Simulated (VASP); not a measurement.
# SnO2 (P4_2/mnm) in VASP: notebook, part 2 of 2

VASP 6.6.1.

## 3. Single point, PBE (strain -0.040 along x and y, +0.080 along z)

File INCAR:

```
SYSTEM = SnO2
PREC     = Accurate       ! precision mode
ENCUT    = 520            ! plane-wave cutoff, eV
EDIFF    = 1E-7           ! SCF threshold, eV
ISMEAR   = 0              ! smearing method
SIGMA    = 0.05           ! smearing width, eV
LREAL    = .FALSE.        ! projectors in reciprocal space
LASPH    = .TRUE.         ! aspherical terms in the spheres
NELM     = 100            ! most SCF steps
ALGO     = Normal         ! electronic algorithm
ISIF     = 2              ! what is computed and relaxed
LWAVE    = .FALSE.        ! write WAVECAR
LCHARG   = .FALSE.        ! write CHGCAR
GGA      = PE             ! functional
NBANDS   = 35             ! bands
```

File KPOINTS:

```
Automatic mesh
0
G
  6 6 8
  0 0 0
```

File POSCAR:

```
SnO2
1.0
    4.6345967963      0.0000000000      0.0000000000
    0.0000000000      4.6345967963      0.0000000000
    0.0000000000      0.0000000000      3.4970302158
Sn O
2 4
Direct
    0.0000000000      0.0000000000      0.0000000000
    0.5000000000      0.5000000000      0.5000000000
    0.3066050863      0.3066050863      0.0000000000
    0.1933949137      0.8066050863      0.5000000000
    0.6933949137      0.6933949137      0.0000000000
    0.8066050863      0.1933949137      0.5000000000
```

Potentials or basis: VASP PAW PBE potentials, release 64 (Sn_d, O).

Run with:

```sh
$ cat potpaw_PBE.64/Sn_d/POTCAR potpaw_PBE.64/O/POTCAR > POTCAR
$ mpirun -np 1 vasp_std > vasp.out
```

OUTCAR:

```text
SYSTEM = SnO2
   PREC = Accurate
   ENCUT = 520
   EDIFF = 1E-7
   ISMEAR = 0
   LREAL = .FALSE.
   LASPH = .TRUE.
   NELM = 100
   ISIF = 2
   GGA = PE

 ion  position               nearest neighbor table
   1  0.000  0.000  0.000-   3 2.01   5 2.01   4 2.16   6 2.16   4 2.16   6 2.16   2 3.71   2 3.71
                             2 3.71   2 3.71   2 3.71   2 3.71   2 3.71   2 3.71
   2  0.500  0.500  0.500-   4 2.01   6 2.01   5 2.16   3 2.16   3 2.16   5 2.16   1 3.71   1 3.71
                             1 3.71   1 3.71   1 3.71   1 3.71   1 3.71   1 3.71
   3  0.307  0.307  0.000-   1 2.01   2 2.16   2 2.16
   4  0.193  0.807  0.500-   2 2.01   1 2.16   1 2.16
   5  0.693  0.693  0.000-   1 2.01   2 2.16   2 2.16
   6  0.807  0.193  0.500-   2 2.01   1 2.16   1 2.16

  LATTYP: Found a simple tetragonal cell.
 ALAT       =     4.6345967963
 C/A-ratio  =     0.7545489650

  Lattice vectors:

 A1 = (   4.6345967963,   0.0000000000,   0.0000000000)
 A2 = (   0.0000000000,   4.6345967963,   0.0000000000)
 A3 = (   0.0000000000,   0.0000000000,   3.4970302158)

Analysis of symmetry for initial positions (statically):
=====================================================================
 Subroutine PRICEL returns:
 Original cell was already a primitive cell.

 Routine SETGRP: Setting up the symmetry group for a
 simple tetragonal supercell.

 Subroutine GETGRP returns: Found 16 space group operations
 (whereof  8 operations were pure point group operations)
 out of a pool of 16 trial point group operations.

The static configuration has the point symmetry D_2h.
 The point group associated with its full space group is D_4h.

Analysis of symmetry for dynamics (positions and initial velocities):
=====================================================================
 Subroutine PRICEL returns:
 Original cell was already a primitive cell.

[... 137 lines left out ...]
  volume/ion in A,a.u.               =      12.52        84.48
  Fermi-wavevector in a.u.,A,eV,Ry     =   1.448221  2.736741 28.536099  2.097344
  Thomas-Fermi vector in A             =   2.566087
   LORBIT       =      0    0 simple, 1 ext, 2 COOP (PROOUT), +10 PAW based schemes
   GGA     = PE    functional components
   LHFCALC =     F    Hartree Fock is set to
   AEXX    =    0.0000 exact exchange contribution
   IVDW    =     0    specifies the selected vdW correction
   LEPSILON=     F    determine dielectric tensor
   LRPA    =     F    only Hartree local field effects (RPA)
 non-spin polarized calculation
 Gauss-broadening in eV      SIGMA  =   0.05
  energy-cutoff  :      520.00
  volume of cell :       75.11
 maximum number of plane-waves:      2045
 NGX is ok and might be reduce to    36

 number of electron      52.0000014 magnetization

 Free energy of the ion-electron system (eV)
  ---------------------------------------------------
  ext. energy  EPLUGINS =         0.00000000
  ---------------------------------------------------
  free energy    TOTEN  =       -36.93226819 eV

  energy without entropy =      -36.93226819  energy(sigma->0) =      -36.93226819

 E-fermi :   5.7866     XC(G=0): -11.0554

 val. band max:        5.5625983612   @ k =   0.0000   0.0000   0.0000
 cond. band min:       6.0140958734   @ k =   0.0000   0.0000   0.0000
 fundamental gap:      0.4514975122
 Fermi energy:         5.7866233414

 k-point     1 :       0.0000    0.0000    0.0000
  band No.  band energies     occupation
      1     -15.4200      2.00000
      2     -14.6821      2.00000
      3     -14.6065      2.00000
      4     -14.6048      2.00000
      5     -14.5658      2.00000
      6     -14.5658      2.00000
[... 901 lines left out ...]
     34      17.5927      0.00000
     35      18.0189      0.00000

 [... further k-points ...]

------------------------ aborting loop because EDIFF is reached ----------------------------------------

  FORCE on cell =-STRESS in cart. coord.  units (eV):
  Direction    XX          YY          ZZ          XY          YZ          ZX
  --------------------------------------------------------------------------------------
  -------------------------------------------------------------------------------------
  Total        2.6934693      2.6934693     -6.5923843     -0.0000000      0.0000000      0.0000000
  in kB       57.4512278     57.4512278   -140.6144010     -0.0000000      0.0000000      0.0000000
  external PRESSURE =      -8.5706484 kB  Pullay stress =       0.0000000 kB

 VOLUME and BASIS-vectors are now :
 -----------------------------------------------------------------------------
  energy-cutoff  :      520.00
  volume of cell :       75.11
      direct lattice vectors                 reciprocal lattice vectors
     4.634596796  0.000000000  0.000000000     0.215768500  0.000000000  0.000000000
     0.000000000  4.634596796  0.000000000     0.000000000  0.215768500  0.000000000
     0.000000000  0.000000000  3.497030216     0.000000000  0.000000000  0.285956923

 POSITION                                       TOTAL-FORCE (eV/Angst)
 -----------------------------------------------------------------------------------
      0.00000      0.00000      0.00000         0.000000     -0.000000     -0.000000
      2.31730      2.31730      1.74852         0.000000     -0.000000     -0.000000
      1.42099      1.42099      0.00000         0.202278      0.202278     -0.000000
      0.89631      3.73829      1.74852        -0.202278      0.202278     -0.000000
      3.21361      3.21361      0.00000        -0.202278     -0.202278      0.000000
      3.73829      0.89631      1.74852         0.202278     -0.202278      0.000000
 -----------------------------------------------------------------------------------
    total drift:                                0.000000      0.000000      0.000000

  FREE ENERGIE OF THE ION-ELECTRON SYSTEM (eV)
  ---------------------------------------------------
  free  energy   TOTEN  =       -36.9322681929 eV

  energy  without entropy=      -36.9322681929  energy(sigma->0) =      -36.93226819
```

stdout:

```text
POSCAR found type information on POSCAR SnO
 POSCAR found :  2 types and       6 ions
 scaLAPACK will be used
 LDA part: xc-table for (Slater+PW92), standard interpolation
 POSCAR, INCAR and KPOINTS ok, starting setup
 FFT: planning ... GRIDC
 FFT: planning ... GRID_SOFT
 FFT: planning ... GRID
 WAVECAR not read
 entering main loop
```

Wall time 1.8 min (1 thread of Intel Xeon 8481C, shared host); peak memory 0.25 GiB.

What came out:

```yaml
Free_energy: -36.9323 eV
Pressure: -0.9 GPa
Largest_force: 0.286 eV/Å
Band_gap_on_the_k_mesh: 0.45 eV
```

Forces on the atoms (eV/Å):
```
Sn   0.000  0.000  0.000
Sn   0.000  0.000  0.000
O    0.202  0.202  0.000
O   -0.202  0.202  0.000
O   -0.202 -0.202  0.000
O    0.202 -0.202  0.000
```

Levels at points of the mesh, in eV from the valence-band top:
| k point | band 24 | band 25 | band 26 | band 27 | band 28 | band 29 |
| --- | --- | --- | --- | --- | --- | --- |
| (0.00, 0.00, 0.00) | -0.58 | -0.58 | 0.00 | 0.45 | 4.87 | 5.39 |
| (0.50, 0.00, 0.00) | -1.29 | -0.50 | -0.50 | 3.90 | 3.90 | 6.17 |
| (0.50, 0.50, 0.00) | -1.50 | -0.57 | -0.57 | 4.03 | 4.03 | 6.79 |
| (0.00, 0.00, 0.50) | -1.52 | -1.07 | -1.07 | 5.43 | 5.43 | 9.05 |
| (0.50, 0.00, 0.50) | -0.86 | -0.46 | -0.46 | 5.87 | 5.87 | 8.08 |
| (0.50, 0.50, 0.50) | -0.74 | -0.54 | -0.54 | 4.39 | 4.39 | 8.77 |

Caveat: the cell differs from its parent crystal (strain -0.040 along x and y, +0.080 along z); the stress differs along the axes, from -14 to 6 GPa; semilocal functionals underestimate gaps, and a narrow one can read as zero; spin-orbit coupling is left out, which moves the levels of the heavy elements.

## 4. Single point, PBE (strain +0.040 along x and y, -0.080 along z)

File INCAR:

```
ALGO     = Normal         # electronic algorithm
EDIFF    = 1E-6           # SCF threshold, eV
ENCUT    = 520            # plane-wave cutoff, eV
GGA      = PE             # functional
ISIF     = 2              # what is computed and relaxed
ISMEAR   = 0              # smearing method
LASPH    = True           # aspherical terms in the spheres
LCHARG   = True           # write CHGCAR
LELF     = True           # ELF
LREAL    = False          # projectors in reciprocal space
LVHAR    = True         
LWAVE    = False          # write WAVECAR
NBANDS   = 35             # bands
NELM     = 100            # most SCF steps
PREC     = Accurate       # precision mode
SIGMA    = 0.05           # smearing width, eV
```

File KPOINTS:

```
k-points
0
Gamma
  6 6 8
```

Edit POSCAR of step 3 so:

```diff
@@ -2,5 +2,5 @@
 1.0
-    4.6345967963      0.0000000000      0.0000000000
-    0.0000000000      4.6345967963      0.0000000000
-    0.0000000000      0.0000000000      3.4970302158
+    5.0208131959      0.0000000000      0.0000000000
+    0.0000000000      5.0208131959      0.0000000000
+    0.0000000000      0.0000000000      2.9789516654
 Sn O
```

Potentials or basis: VASP PAW PBE potentials, release 64 (Sn_d, O).

Run with:

```sh
$ cat potpaw_PBE.64/Sn_d/POTCAR potpaw_PBE.64/O/POTCAR > POTCAR
$ mpirun -np 1 vasp_std > vasp.out
```

OUTCAR:

```text
EDIFF = 1E-6
   ENCUT = 520
   GGA = PE
   ISIF = 2
   ISMEAR = 0
   LASPH = True
   LREAL = False
   NELM = 100
   PREC = Accurate

 ion  position               nearest neighbor table
   1  0.000  0.000  0.000-   4 2.03   6 2.03   4 2.03   6 2.03   5 2.18   3 2.18
   2  0.500  0.500  0.500-   3 2.03   5 2.03   3 2.03   5 2.03   4 2.18   6 2.18
   3  0.307  0.307  0.000-   2 2.03   2 2.03   1 2.18
   4  0.193  0.807  0.500-   1 2.03   1 2.03   2 2.18
   5  0.693  0.693  0.000-   2 2.03   2 2.03   1 2.18
   6  0.807  0.193  0.500-   1 2.03   1 2.03   2 2.18

  LATTYP: Found a simple tetragonal cell.
 ALAT       =     5.0208131959
 C/A-ratio  =     0.5933205537

  Lattice vectors:

 A1 = (   5.0208131959,   0.0000000000,   0.0000000000)
 A2 = (   0.0000000000,   5.0208131959,   0.0000000000)
 A3 = (   0.0000000000,   0.0000000000,   2.9789516654)

Analysis of symmetry for initial positions (statically):
=====================================================================
 Subroutine PRICEL returns:
 Original cell was already a primitive cell.
[... 184 lines left out ...]
 cond. band min:       6.6866811260   @ k =   0.0000   0.0000   0.0000
 fundamental gap:      1.2085011024
 Fermi energy:         5.7200457385

 k-point     1 :       0.0000    0.0000    0.0000
  band No.  band energies     occupation
      1     -15.6681      2.00000
      2     -15.1777      2.00000
      3     -14.6559      2.00000
      4     -14.5876      2.00000
      5     -14.5876      2.00000
      6     -14.4998      2.00000
[... 901 lines left out ...]
     34      17.0970      0.00000
     35      18.1030      0.00000

 [... further k-points ...]

------------------------ aborting loop because EDIFF is reached ----------------------------------------

  FORCE on cell =-STRESS in cart. coord.  units (eV):
  Direction    XX          YY          ZZ          XY          YZ          ZX
  --------------------------------------------------------------------------------------
  -------------------------------------------------------------------------------------
  Total       -0.7263822     -0.7263822     13.2138101      0.0000000      0.0000000      0.0000000
  in kB      -15.4975907    -15.4975907    281.9207616      0.0000000      0.0000000      0.0000000
  external PRESSURE =      83.6418601 kB  Pullay stress =       0.0000000 kB

 VOLUME and BASIS-vectors are now :
 -----------------------------------------------------------------------------
  energy-cutoff  :      520.00
  volume of cell :       75.10
      direct lattice vectors                 reciprocal lattice vectors
     5.020813196  0.000000000  0.000000000     0.199170923  0.000000000  0.000000000
     0.000000000  5.020813196  0.000000000     0.000000000  0.199170923  0.000000000
     0.000000000  0.000000000  2.978951665     0.000000000  0.000000000  0.335688562

 POSITION                                       TOTAL-FORCE (eV/Angst)
 -----------------------------------------------------------------------------------
      0.00000      0.00000      0.00000         0.000000     -0.000000      0.000000
      2.51041      2.51041      1.48948         0.000000     -0.000000      0.000000
      1.53941      1.53941      0.00000        -0.235636     -0.235636      0.000000
      0.97100      4.04981      1.48948         0.235636     -0.235636      0.000000
      3.48141      3.48141      0.00000         0.235636      0.235636     -0.000000
      4.04981      0.97100      1.48948        -0.235636      0.235636     -0.000000
 -----------------------------------------------------------------------------------
    total drift:                                0.000000     -0.000000     -0.000000

  FREE ENERGIE OF THE ION-ELECTRON SYSTEM (eV)
  ---------------------------------------------------
  free  energy   TOTEN  =       -36.7528004670 eV

  energy  without entropy=      -36.7528004670  energy(sigma->0) =      -36.75280047
```

OSZICAR:

```text
N       E                     dE             d eps       ncg     rms          rms(c)
DAV:   1     0.643654592272E+03    0.64365E+03   -0.25768E+04  3829   0.230E+03
DAV:   2     0.600266109888E+02   -0.58363E+03   -0.54892E+03  3724   0.606E+02
DAV:   3    -0.377732228000E+02   -0.97800E+02   -0.95621E+02  3849   0.209E+02
DAV:   4    -0.427623992863E+02   -0.49892E+01   -0.49533E+01  4426   0.510E+01
DAV:   5    -0.428912926336E+02   -0.12889E+00   -0.12875E+00  4392   0.867E+00    0.159E+01
DAV:   6    -0.366769044948E+02    0.62144E+01   -0.17575E+01  5416   0.642E+01    0.630E+00
DAV:   7    -0.367823845129E+02   -0.10548E+00   -0.19985E+00  3904   0.793E+00    0.323E+00
DAV:   8    -0.367586891856E+02    0.23695E-01   -0.16643E-01  5332   0.395E+00    0.767E-01
DAV:   9    -0.367519946912E+02    0.66945E-02   -0.32927E-02  5662   0.285E+00    0.127E-01
DAV:  10    -0.367527003499E+02   -0.70566E-03   -0.38395E-03  4619   0.488E-01    0.490E-02
DAV:  11    -0.367528008296E+02   -0.10048E-03   -0.18141E-04  4845   0.106E-01    0.175E-02
DAV:  12    -0.367528024464E+02   -0.16168E-05   -0.12893E-05  4668   0.245E-02    0.103E-02
DAV:  13    -0.367528005881E+02    0.18583E-05   -0.56368E-06  4116   0.369E-02    0.137E-03
DAV:  14    -0.367528004670E+02    0.12116E-06   -0.71140E-07  2296   0.584E-03
   1 F= -.36752800E+02 E0= -.36752800E+02  d E =-.674033E-14
```

stdout:

```text
POSCAR found type information on POSCAR SnO
 POSCAR found :  2 types and       6 ions
 scaLAPACK will be used
 LDA part: xc-table for (Slater+PW92), standard interpolation
 POSCAR, INCAR and KPOINTS ok, starting setup
 FFT: planning ... GRIDC
 FFT: planning ... GRID_SOFT
 FFT: planning ... GRID
 WAVECAR not read
 entering main loop
```

Run time: 1.7 min. Hardware: 1 thread of Intel Xeon 8481C, shared host; peak memory 0.25 GiB.

What came out:

| Quantity | Value |
| --- | --- |
| Free energy | -36.7528 eV |
| Pressure | 8.4 GPa |
| Largest force | 0.333 eV/Å |
| Band gap on the k mesh | 1.21 eV |

Forces on the atoms (eV/Å):
```
Sn   0.000  0.000  0.000
Sn   0.000  0.000  0.000
O   -0.236 -0.236  0.000
O    0.236 -0.236  0.000
O    0.236  0.236  0.000
O   -0.236  0.236  0.000
```

Stress tensor (GPa, compression positive):
```
-1.55  0.00  0.00
 0.00 -1.55  0.00
 0.00  0.00 28.19
```

Caveat: the cell differs from its parent crystal (strain +0.040 along x and y, -0.080 along z); the stress differs along the axes, from -2 to 28 GPa; spin-orbit coupling is left out, which moves the levels of the heavy elements.

## 5. Single point, PBE (strain +0.040 along x and y, -0.040 along z)

File INCAR:

```
SYSTEM = SnO2
ALGO = Normal
EDIFF = 1E-6
ENCUT = 520
GGA = PE
ISIF = 2
ISMEAR = 0
LASPH = .True.
LCHARG = .True.
LELF = .True.
LREAL = .False.
LVHAR = .True.
LWAVE = .False.
NBANDS = 35
NELM = 100
PREC = Accurate
SIGMA = 0.05
```

File KPOINTS:

```
k-points
0
Gamma
  6 6 8
  0 0 0
```

Edit POSCAR of step 4 so:

```diff
@@ -4,3 +4,3 @@
     0.0000000000      5.0208131959      0.0000000000
-    0.0000000000      0.0000000000      2.9789516654
+    0.0000000000      0.0000000000      3.1084713030
 Sn O
```

Run with:

```sh
$ cat potpaw_PBE.64/Sn_d/POTCAR potpaw_PBE.64/O/POTCAR > POTCAR
$ mpirun -np 1 vasp_std > vasp.out
```

Run time: 1.7 min. Hardware: 1 thread of Intel Xeon 8481C, shared host; peak memory 0.25 GiB.

The run converged. Its results:

```
Free energy            : -37.1089 eV
Pressure               : -2.2 GPa
Largest force          : 0.072 eV/Å
Band gap on the k mesh : 0.63 eV
```

Forces in eV/Å, atoms in the order of the input:
```
Sn   0.000  0.000  0.000
Sn   0.000  0.000  0.000
O    0.051  0.051  0.000
O   -0.051  0.051  0.000
O   -0.051 -0.051  0.000
O    0.051 -0.051  0.000
```

Stress tensor (GPa, compression positive):
```
-6.98  0.00  0.00
 0.00 -6.98  0.00
 0.00  0.00  7.36
```

Levels at points of the mesh, in eV from the valence-band top:
```tsv
k point	band 24	band 25	band 26	band 27	band 28	band 29
(0.00, 0.00, 0.00)	-0.80	-0.80	0.00	0.63	5.98	6.36
(0.50, 0.00, 0.00)	-1.02	-0.66	-0.66	3.59	3.59	7.22
(0.50, 0.50, 0.00)	-1.10	-0.94	-0.94	4.14	4.14	7.31
(0.00, 0.00, 0.50)	-1.38	-1.12	-1.12	5.26	5.26	8.79
(0.50, 0.00, 0.50)	-0.99	-0.87	-0.87	5.45	5.45	6.89
(0.50, 0.50, 0.50)	-0.92	-0.81	-0.81	3.99	3.99	8.34
```

Caveat: the cell differs from its parent crystal (strain +0.040 along x and y, -0.040 along z); the stress differs along the axes, from -7 to 7 GPa; semilocal functionals underestimate gaps, and a narrow one can read as zero; spin-orbit coupling is left out, which moves the levels of the heavy elements.

## 6. The runs side by side

```tsv
cell	gap on the mesh (eV)	pressure (GPa)	largest force (eV/Å)
a = 4.635, b = 4.635, c = 3.368 Å, 6 atoms	0.92	6.8	0.18
a = 4.635, b = 4.635, c = 3.497 Å, 6 atoms	0.45	-0.9	0.29
a = 5.021, b = 5.021, c = 2.979 Å, 6 atoms	1.21	8.4	0.33
a = 5.021, b = 5.021, c = 3.108 Å, 6 atoms	0.63	-2.2	0.07
```

Alike in all rows: task single point; level PBE; potentials or basis VASP PAW PBE potentials, release 64 (Sn_d, O); no spin polarisation; k mesh 6 × 6 × 8; cutoff (eV) 520; smearing gaussian 0.05 eV.

Caveats: spin-orbit coupling is left out, which moves the levels of the heavy elements; semilocal functionals underestimate gaps, and a narrow one can read as zero (at least some runs); the stress differs along the axes, from -2 to 11 GPa (at least some runs); the stress differs along the axes, from -14 to 6 GPa (at least some runs); the stress differs along the axes, from -2 to 28 GPa (at least some runs); the stress differs along the axes, from -7 to 7 GPa (at least some runs).

Total energies depend on the potentials used, so only differences within one code and one set of settings carry meaning.
